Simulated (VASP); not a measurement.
Crystal: AlBSb2.

```xyz
4
Lattice="2.0150 1.1634 6.7556 -2.0150 1.1634 6.7556 0.0000 -2.3268 6.7556" Properties=species:S:1:pos:R:3 pbc="T T T"
B     2.0150    1.1634    6.7277
Al    0.0000    0.0000   10.1100
Sb    0.0000    0.0000    7.4355
Sb    0.0000    0.0000   17.9491
```

Base run:

| Property | Result |
| --- | --- |
| Program | VASP 6.6.1 |
| Functional | PBEsol |
| Potentials or basis | VASP PAW PBE potentials, release 64 (B, Al, Sb) |
| Cutoff | 500 eV |
| k mesh | 6 × 6 × 6 |
| Occupations | fermi-dirac, width 0.02 eV |
| Spin | no spin polarisation |

Its results: band gap on the k mesh zero (bands 8 and 9 overlap by 0.03 eV); pressure -0.6 GPa; largest force 0.170 eV/Å.

Question: The run is repeated on the same cell with these changes: functional from PBEsol to r2SCAN; cutoff from 500 eV to 550 eV. What comes out?

Answer: Band gap on the k mesh zero (filled and empty bands touch); pressure 0.3 GPa; largest force 0.034 eV/Å.

Caveats: semilocal functionals underestimate gaps, and a narrow one can read as zero; the PAW data sets were made with another functional, which shifts forces and pressure a little; spin-orbit coupling is left out, which moves the levels of the heavy elements.

Wall time of the runs with 4 atoms in the input: PBEsol single point, 77 s; r2SCAN single point, 8.4 min. They ran on one MPI rank of Intel Xeon 8481C. Launch command: `mpirun -np 1 vasp_std > vasp.out`. This isn't a like-for-like benchmark. The hosts were shared with other jobs.
